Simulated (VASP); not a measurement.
# Ag in VASP: single point with PBEsol+D4

Aim: the single point of Ag with PBEsol+D4.

Program: VASP 6.6.1. These are calculated values, not measurements. Logs are shortened: lines on timing, memory, paths and dates and some standing lists are left out, and cuts for length are marked.

## Step 1: The cell of the first run

The cell holds a slab with vacuum, 9 atoms: a = 4.926 Å, b = 4.926 Å, c = 21.544 Å, α = 90.00°, β = 90.00°, γ = 120.00°.

## Step 2: Single point, PBEsol+D4

The input, INCAR:

```
ALGO = Normal ; DIPOL = 0.5 0.5 0.433
EDIFF = 1E-6 ; ENCUT = 400
GGA = PS ; GGA_COMPAT = F
IDIPOL = 3 ; ISIF = 2
ISMEAR = 1 ; IVDW = 13
LASPH = T ; LCHARG = T
LDIPOL = T ; LELF = T
LREAL = F ; LVACPOTAV = T
LVHAR = T ; LWAVE = F
NBANDS = 60 ; NELM = 120
NELMDL = -8 ; PREC = Accurate
SIGMA = 0.1
```

The input, KPOINTS:

```
k-points
0
Gamma
  9 9 1
```

The input, POSCAR:

```
Ag
1.0
    0.0000000000      4.9256113747      0.0000000000
   -4.2657045796     -2.4628056873      0.0000000000
    0.0000000000      0.0000000000     21.5439265928
Ag
9
Direct
    0.3333330000      0.6666666667      0.3249175572
    0.0000003333      0.0000003333      0.3249175572
    0.6666666667      0.3333330000      0.3249175572
    0.3330371072      0.3330371072      0.4326998037
    1.0002962261      0.6666666667      0.4326998037
    0.6666666667      0.0002962261      0.4326998037
    0.3333333333      0.0000000000      0.5403617982
    1.0000000000      0.3333333333      0.5403617982
    0.6666666667      0.6666666667      0.5397324720
```

Potentials or basis: VASP PAW PBE potentials, release 64 (Ag).

The run is started by

```sh
cat potpaw_PBE.64/Ag/POTCAR > POTCAR
mpirun -np 1 vasp_std > vasp.out
```

OUTCAR:

```text
EDIFF = 1E-6
   ENCUT = 400
   GGA = PS
   ISIF = 2
   ISMEAR = 1
   IVDW = 13
   LASPH = T
   LREAL = F
   NELM = 120
   NELMDL = -8
   PREC = Accurate

 ion  position               nearest neighbor table
   1  0.333  0.667  0.325-   5 2.84   3 2.84   2 2.84   3 2.84   2 2.84   2 2.84   3 2.84   6 2.84
                             4 2.84
   2  0.000  0.000  0.325-   4 2.84   3 2.84   1 2.84   1 2.84   3 2.84   3 2.84   1 2.84   5 2.84
                             6 2.84
   3  0.667  0.333  0.325-   6 2.84   1 2.84   2 2.84   1 2.84   2 2.84   2 2.84   1 2.84   5 2.84
                             4 2.84
   4  0.333  0.333  0.433-   9 2.83   7 2.84   8 2.84   5 2.84   6 2.84   5 2.84   6 2.84   2 2.84
                             1 2.84   3 2.84   6 2.85   5 2.85
   5  0.000  0.667  0.433-   9 2.83   7 2.84   8 2.84   4 2.84   6 2.84   4 2.84   6 2.84   1 2.84
                             2 2.84   3 2.84   6 2.85   4 2.85
   6  0.667  0.000  0.433-   9 2.83   8 2.84   7 2.84   4 2.84   5 2.84   4 2.84   5 2.84   3 2.84
                             2 2.84   1 2.84   5 2.85   4 2.85
   7  0.333  0.000  0.540-   4 2.84   5 2.84   6 2.84   8 2.84   8 2.84   8 2.84   9 2.84   9 2.84
                             9 2.84
   8  0.000  0.333  0.540-   6 2.84   4 2.84   5 2.84   7 2.84   7 2.84   7 2.84   9 2.84   9 2.84
                             9 2.84
   9  0.667  0.667  0.540-   6 2.83   5 2.83   4 2.83   8 2.84   7 2.84   7 2.84   8 2.84   7 2.84
                             8 2.84

  LATTYP: Found a hexagonal cell.
 ALAT       =     4.9256113747
 C/A-ratio  =     4.3738583810

  Lattice vectors:

 A1 = (   0.0000000000,   4.9256113747,   0.0000000000)
 A2 = (  -4.2657045796,  -2.4628056873,   0.0000000000)
 A3 = (   0.0000000000,   0.0000000000,  21.5439265928)

Analysis of symmetry for initial positions (statically):
=====================================================================
 Subroutine PRICEL returns:
 Original cell was already a primitive cell.

 Routine SETGRP: Setting up the symmetry group for a
 hexagonal supercell.

 Subroutine GETGRP returns: Found  6 space group operations
 (whereof  2 operations were pure point group operations)
 out of a pool of 24 trial point group operations.

The static configuration has the point symmetry C_1h.
 The point group associated with its full space group is C_3v.

Analysis of symmetry for dynamics (positions and initial velocities):
=====================================================================
 Subroutine PRICEL returns:
 Original cell was already a primitive cell.

 Routine SETGRP: Setting up the symmetry group for a
 hexagonal supercell.

 Subroutine GETGRP returns: Found  6 space group operations
 (whereof  2 operations were pure point group operations)
 out of a pool of 24 trial point group operations.

The dynamic configuration has the point symmetry C_1h.
 The point group associated with its full space group is C_3v.

 Subroutine INISYM returns: Found  6 space group operations
 (whereof  2 operations are pure point group operations),
 and found     1 'primitive' translations

----------------------------------------------------------------------------------------

                                     Primitive cell

  volume of cell :     452.6638

  direct lattice vectors                    reciprocal lattice vectors
     0.000000000  4.925611375  0.000000000    -0.117213930  0.203020483  0.000000000
    -4.265704580 -2.462805687  0.000000000    -0.234427861  0.000000000  0.000000000
     0.000000000  0.000000000 21.543926593     0.000000000  0.000000000  0.046416794

  length of vectors
     4.925611375  4.925611375 21.543926593     0.234427861  0.234427861  0.046416794

  position of ions in fractional coordinates (direct lattice)
     0.333333000  0.666666667  0.324917557
     0.000000333  0.000000333  0.324917557
     0.666666667  0.333333000  0.324917557
     0.333037107  0.333037107  0.432699804
     0.000296226  0.666666667  0.432699804
     0.666666667  0.000296226  0.432699804
     0.333333333  0.000000000  0.540361798
     0.000000000  0.333333333  0.540361798
     0.666666667  0.666666667  0.539732472

  ion indices of the primitive-cell ions
   primitive index   ion index
                 1           1
                 2           2
                 3           3
                 4           4
                 5           5
                 6           6
                 7           7
                 8           8
                 9           9

----------------------------------------------------------------------------------------

 KPOINTS: k-points

Automatic generation of k-mesh.
 Grid dimensions read from file:
 generate k-points for:    9    9    1

 Generating k-lattice:

  Cartesian coordinates                     Fractional coordinates (reciprocal lattice)
    -0.013023770  0.022557831  0.000000000     0.111111111 -0.000000000  0.000000000
    -0.026047540  0.000000000  0.000000000     0.000000000  0.111111111  0.000000000
     0.000000000  0.000000000  0.046416794     0.000000000  0.000000000  1.000000000

  Length of vectors
     0.026047540  0.026047540  0.046416794

  Shift w.r.t. Gamma in fractional coordinates (k-lattice)
     0.000000000  0.000000000  0.000000000

 Subroutine IBZKPT returns following result:
 ===========================================

 Found     12 irreducible k-points:

 Following reciprocal coordinates:
            Coordinates               Weight
  0.000000  0.000000  0.000000      1.000000
  0.111111 -0.000000  0.000000      6.000000
  0.222222 -0.000000  0.000000      6.000000
  0.333333 -0.000000  0.000000      6.000000
  0.444444 -0.000000  0.000000      6.000000
  0.111111  0.111111  0.000000      6.000000
  0.222222  0.111111  0.000000     12.000000
  0.333333  0.111111  0.000000     12.000000
  0.444444  0.111111  0.000000      6.000000
  0.222222  0.222222  0.000000      6.000000
  0.333333  0.222222  0.000000     12.000000
  0.333333  0.333333  0.000000      2.000000
   k-points           NKPTS =     12   k-points in BZ     NKDIM =     12   number of bands    NBANDS=     60
   number of dos      NEDOS =    301   number of ions     NIONS =      9
   total plane-waves  NPLWV = 147456
   dimension x,y,z NGX =    32 NGY =   32 NGZ =  144
   dimension x,y,z NGXF=    64 NGYF=   64 NGZF=  288
   ions per type =               9
   NGX,Y,Z   is equivalent  to a cutoff of  10.80, 10.80, 11.11 a.u.
   NGXF,Y,Z  is equivalent  to a cutoff of  21.60, 21.60, 22.22 a.u.
 SYSTEM =  unknown system
   PREC   = accura    normal or accurate (medium, high low for compatibility)
   ISTART =      0    job   : 0-new  1-cont  2-samecut
   ICHARG =      2    charge: 1-file 2-atom 10-const
   ISPIN  =      1    spin polarized calculation?
   LNONCOLLINEAR =      F non collinear calculations
   LSORBIT =      F    spin-orbit coupling
   LASPH  =      T    aspherical Exc in radial PAW
   ENCUT  =  400.0 eV  29.40 Ry    5.42 a.u.   8.03  8.03 35.13*2*pi/ulx,y,z
   NELM   =    120;   NELMIN=  2; NELMDL= -8     # of ELM steps
   EDIFF  = 0.1E-05   stopping-criterion for ELM
   LREAL  =      F    real-space projection
   EDIFFG = 0.1E-04   stopping-criterion for IOM
   NSW    =      0    number of steps for IOM
   IBRION =     -1    ionic relax: 0-MD 1-quasi-New 2-CG
   NFREE  =      0    steps in history (QN), initial steepest desc. (CG)
   ISIF   =      2    stress and relaxation
   ISYM   =      2    0-nonsym 1-usesym 2-fastsym
   POTIM  = 0.5000    time-step for ionic-motion
   TEBEG  =    0.0;   TEEND  =   0.0 temperature during run
   PSTRESS=    0.0 pullay stress
   NELECT =      99.0000    total number of electrons
   NUPDOWN=      -1.0000    fix difference up-down
   EMIN   =  10.00;   EMAX   =-10.00  energy-range for DOS
   EFERMI =   0.00;   METHOD = LEGACY
   ISMEAR =     1;   SIGMA  =   0.10  broadening in eV -4-tet -1-fermi 0-gaus
   EFERMI_NEDOS =   21; number of points for ismear=-14 and -15
   IALGO  =     38    algorithm
   IMIX   =      4    mixing-type and parameters
     AMIX     =   0.40;   BMIX     =  1.00
     AMIX_MAG =   1.60;   BMIX_MAG =  1.00
  volume/ion in A,a.u.               =      50.30       339.41
  Fermi-wavevector in a.u.,A,eV,Ry     =   0.986343  1.863918 13.236734  0.972873
  Thomas-Fermi vector in A             =   2.117717
   LORBIT       =      0    0 simple, 1 ext, 2 COOP (PROOUT), +10 PAW based schemes
   GGA     = PS    functional components
   LHFCALC =     F    Hartree Fock is set to
   AEXX    =    0.0000 exact exchange contribution
   IVDW    =    13    specifies the selected vdW correction
   LEPSILON=     F    determine dielectric tensor
   LRPA    =     F    only Hartree local field effects (RPA)
 non-spin polarized calculation
 Methfessel and Paxton  Order N= 1 SIGMA  =   0.10
  energy-cutoff  :      400.00
  volume of cell :      452.66
 maximum number of plane-waves:      8250
   NGX = 17   NGY = 17   NGZ = 71

 dipolmoment           0.000000      0.000000      0.000025 electrons x Angstroem

 number of electron      98.9999994 magnetization

 dipolmoment           0.000000      0.000000     -0.000329 electrons x Angstroem

 Free energy of the ion-electron system (eV)
  ---------------------------------------------------
  ext. energy  EPLUGINS =         0.00000000
  ---------------------------------------------------
  free energy    TOTEN  =       -27.14692279 eV

  energy without entropy =      -27.14027084  energy(sigma->0) =      -27.14470547

 E-fermi :  -0.1900     XC(G=0):  -4.8869

 val. band max:       -0.1969877558   @ k =   0.3333  -0.0000   0.0000
 cond. band min:      -0.1530707713   @ k =   0.2222   0.2222   0.0000
 fundamental gap:      0.0439169845
 Fermi energy:        -0.1899813779

 k-point     1 :       0.0000    0.0000    0.0000
  band No.  band energies     occupation
      1      -7.8001      2.00000
      2      -6.7287      2.00000
      3      -6.5964      2.00000
      4      -5.9360      2.00000
      5      -5.9360      2.00000
      6      -5.9295      2.00000
[... 52 lines left out ...]
     59       4.5983      0.00000
     60       4.9300      0.00000

 k-point     2 :       0.1111   -0.0000    0.0000
  band No.  band energies     occupation
      1      -7.6839      2.00000
      2      -6.6481      2.00000
      3      -6.4909      2.00000
      4      -6.1248      2.00000
      5      -6.0783      2.00000
      6      -5.9331      2.00000
[... 52 lines left out ...]
     59       4.8973      0.00000
     60       5.0214      0.00000

 k-point     3 :       0.2222   -0.0000    0.0000
  band No.  band energies     occupation
      1      -7.3538      2.00000
      2      -6.4313      2.00000
      3      -6.3059      2.00000
      4      -6.2066      2.00000
      5      -6.1996      2.00000
      6      -6.1451      2.00000
[... 556 lines left out ...]
     59       5.7366      0.00000
     60       6.4558      0.00000

 k-point    12 :       0.3333    0.3333    0.0000
  band No.  band energies     occupation
      1      -6.5310      2.00000
      2      -6.5310      2.00000
      3      -6.5294      2.00000
      4      -6.3081      2.00000
      5      -6.3081      2.00000
      6      -6.3063      2.00000
[... 52 lines left out ...]
     59       6.4057      0.00000
     60       6.4132      0.00000

------------------------ aborting loop because EDIFF is reached ----------------------------------------

  DFT-D4 for vdW energy calculation

  Edisp (eV):   -2.05812

  FORCE on cell =-STRESS in cart. coord.  units (eV):
  Direction    XX          YY          ZZ          XY          YZ          ZX
  --------------------------------------------------------------------------------------
  -------------------------------------------------------------------------------------
  Total      -4.11065    -4.11065    -0.31556     0.00000     0.00000    -0.00000
  in kB     -14.54939   -14.54939    -1.11691     0.00000     0.00000    -0.00000
  external pressure =      -10.07 kB  Pullay stress =        0.00 kB

 VOLUME and BASIS-vectors are now :
 -----------------------------------------------------------------------------
  energy-cutoff  :      400.00
  volume of cell :      452.66
      direct lattice vectors                 reciprocal lattice vectors
     0.000000000  4.925611375  0.000000000    -0.117213930  0.203020483  0.000000000
    -4.265704580 -2.462805687  0.000000000    -0.234427861  0.000000000  0.000000000
     0.000000000  0.000000000 21.543926593     0.000000000  0.000000000  0.046416794

 POSITION                                       TOTAL-FORCE (eV/Angst)
 -----------------------------------------------------------------------------------
     -2.84380     -0.00000      7.00000         0.000000      0.000851      0.004940
     -0.00000      0.00000      7.00000         0.000737     -0.000426      0.004940
     -1.42190      2.46281      7.00000        -0.000737     -0.000426      0.004940
     -1.42064      0.82021      9.32205        -0.000717      0.000414     -0.025014
     -2.84380     -1.64041      9.32205         0.000000     -0.000827     -0.025014
     -0.00126      3.28301      9.32205         0.000717      0.000414     -0.025014
      0.00000      1.64187     11.64151         0.000000     -0.000000      0.005011
     -1.42190     -0.82094     11.64151         0.000000     -0.000000      0.005011
     -2.84380      1.64187     11.62796         0.000000     -0.000000      0.050202
 -----------------------------------------------------------------------------------
    total drift:                               -0.000002      0.000001      0.000155

  FREE ENERGIE OF THE ION-ELECTRON SYSTEM (eV)
  ---------------------------------------------------
  free  energy   TOTEN  =       -29.2050383782 eV

  energy  without entropy=      -29.1983864274  energy(sigma->0) =      -29.20282106

 vacuum level on the upper side and lower side of the slab         4.414         4.417
```

It took 5.5 min on 1 thread of Intel Xeon 8481C, shared host; peak memory 0.47 GiB.

What came out:

| Item | Value |
| --- | --- |
| Free energy | -29.2050 eV |
| Largest force | 0.050 eV/Å |
| Band gap on the k mesh | zero (an odd number of electrons rules out a gap without spin polarisation) |
| Dispersion energy per atom | -0.229 eV |

Forces on the atoms (eV/Å):
```
Ag   0.000  0.001  0.005
Ag   0.001  0.000  0.005
Ag  -0.001  0.000  0.005
Ag  -0.001  0.000 -0.025
Ag   0.000 -0.001 -0.025
Ag   0.001  0.000 -0.025
Ag   0.000  0.000  0.005
Ag   0.000  0.000  0.005
Ag   0.000  0.000  0.050
```

Levels at points of the mesh, in eV from the Fermi level:
| k point | band 46 | band 47 | band 48 | band 49 | band 50 | band 51 | band 52 | band 53 |
| --- | --- | --- | --- | --- | --- | --- | --- | --- |
| (0.00, 0.00, 0.00) | -3.07 | -3.07 | -1.51 | 0.21 | 3.73 | 3.73 | 3.73 | 3.73 |

Caveat: the PAW data sets were made with another functional, which shifts forces and pressure a little.

The gap in the log of VASP goes by the Fermi energy; the results here count the filled bands.